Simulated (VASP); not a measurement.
Input of a VASP 6.6.1 run:

File INCAR:

```
PREC = Accurate
ENCUT = 500
EDIFF = 1E-6
ISMEAR = 0
SIGMA = 0.01
LREAL = F
LASPH = T
NELM = 120
ALGO = Normal
ISIF = 2
LWAVE = F
LCHARG = F
GGA = PE
NBANDS = 20
GGA_COMPAT = F
```

File KPOINTS:

```
Automatic mesh
0
Gamma
  6 6 4
```

POSCAR

```
SnSe2
1.0
    3.8757629092      0.0000000000      0.0000000000
   -1.9378814546      3.3565091384      0.0000000000
    0.0000000000      0.0000000000      6.9842308184
Sn Se
1 2
Direct
    0.0000000000      0.0000000000      0.0000000000
    0.3333333333      0.6666666667      0.2279933005
    0.6666666667      0.3333333333      0.7720066995
```

Potentials or basis: VASP PAW PBE potentials, release 64 (Sn_d, Se).

Run with:

```bash
$ cat potpaw_PBE.64/Sn_d/POTCAR potpaw_PBE.64/Se/POTCAR > POTCAR
$ mpirun -np 1 vasp_std > vasp.out
```

(1) Predict the largest force.

(2) Predict the pressure.

(3) What does it give for the band gap on the k mesh?

Results:

(1) 0.012 eV/Å.

(2) 0.0 GPa.

(3) 0.70 eV (least direct gap 1.08 eV).

Caveat: semilocal functionals underestimate gaps, and a narrow one can read as zero; spin-orbit coupling is left out, which moves the levels of the heavy elements; this functional lacks dispersion, which binds layers or chains, so the pressure and a relaxed spacing across them are unreliable.

The PBE single point behind this (3 atoms in its input) took 39 s (wall time) on one MPI rank of Intel Xeon 8481C. The host was shared with other jobs.
